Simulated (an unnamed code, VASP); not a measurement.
Two plane-wave programs on TiMoSe4

```
Ti Mo Se
1.0
     3.40247    0.00000    0.00000
    -1.70123    2.94662    0.00000
     0.00000    0.00000   14.36963
Ti Mo Se
1 1 4
Direct
  0.66667 0.33333 0.50000
  0.66667 0.33333 0.00000
  0.33333 0.66667 0.61426
  0.00000 0.00000 0.88582
  0.00000 0.00000 0.11418
  0.33333 0.66667 0.38574
```

Change from the starting cell: species swapped into the TaWSe4 type (P-6m2, No. 187).

Alike in both runs: functional PBE; k mesh 12 × 12 × 2; occupations gaussian, width 0.1 eV; no spin polarisation.

The unnamed code relaxed the structure, and its values are those at the end. VASP's run is a single point on that final structure, the one shown.

|  | VASP | unnamed code |
| --- | --- | --- |
| version | VASP 6.6.1 | unnamed code |
| potentials or method | VASP PAW PBE potentials, release 64 (Ti_sv, Mo_sv, Se) | scalar-relativistic, plane waves, PAW |
| plane-wave cutoff (eV) | 520 | 420 |
| valence electrons in the cell | 50 | 90 |

|  | VASP | unnamed code | unnamed code less VASP |
| --- | --- | --- | --- |
| gap on the k mesh at the Fermi level (eV) | none | none | - |
| pressure (GPa) | 0.2 | 0.0 | -0.15 |
| rms of the force components (eV/Å) | 0.012 | 0.001 | -0.0105 |

A gap of «none» marks a metal or a gap that the smearing closes. The functional is the same, so the differences come from potentials, cutoffs and numerics. VASP's potentials hold 50 valence electrons a cell and the unnamed code's 90, so a difference there can come from the potentials and not from the codes.

Run times:

- unnamed code: 183 s of wall time on 1 thread of an Intel Xeon at 2.7 GHz, started by `dft run input.yaml --threads 1 --pin off --max-ram 2560MiB --backend cpu --events-out ev --progress --plain --runs-dir out`.

Each time is that of a single run on a shared host, so it is rough. The unnamed code's time covers its whole relaxation, of 5 steps. The unnamed code was a development build. These times show the scale of the cost.
